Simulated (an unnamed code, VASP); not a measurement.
# MgB2 in VASP and in the unnamed code

```
CELL_PARAMETERS angstrom
3.08500 0.00000 0.00000
-1.54250 2.67169 0.00000
0.00000 0.00000 3.52300
ATOMIC_POSITIONS crystal
Mg 0.00000 0.00000 0.00000
B 0.33333 0.66667 0.50000
B 0.66667 0.33333 0.50000
```

Alike in both runs: task electric field gradients; functional LDA; k mesh 12 × 12 × 9; occupations fermi-dirac, width 0.05 eV; no spin polarisation.

|  | VASP | unnamed code |
| --- | --- | --- |
| version | VASP 6.6.1 | unnamed code |
| potentials or method | VASP PAW LDA potentials, release 64 (Mg, B) | plane-wave PAW, scalar-relativistic |
| plane-wave cutoff (eV) | 520 | 420 |
| valence electrons in the cell | 8 | 16 |

```tsv
	VASP	unnamed code	unnamed code less VASP
pressure (GPa)	-8.2	-7.6	+0.59
traceless stress, the component that is largest in VASP (GPa)	0.76	0.84	+0.083
size of Vzz on the site where it differs most (V/Å²)	20.0	17.7	-2.32
```

LDA's correlation is that of Perdew and Zunger in VASP and of Perdew and Wang (1992) in the unnamed code. VASP's potentials hold 8 valence electrons a cell and the unnamed code's 16, so a difference there can come from the potentials and not from the codes.

Time and hardware:

- unnamed code: 6 s of wall time on 1 thread of an Intel Xeon at 2.3 GHz, started by `dft run input.yaml --threads 1 --pin off --max-ram 2560MiB --backend cpu --events-out ev --progress --plain --runs-dir out`.

Each run was timed once on a host shared with other jobs, which can slow it. A time includes anything else that the run computed. The unnamed code was a development build.
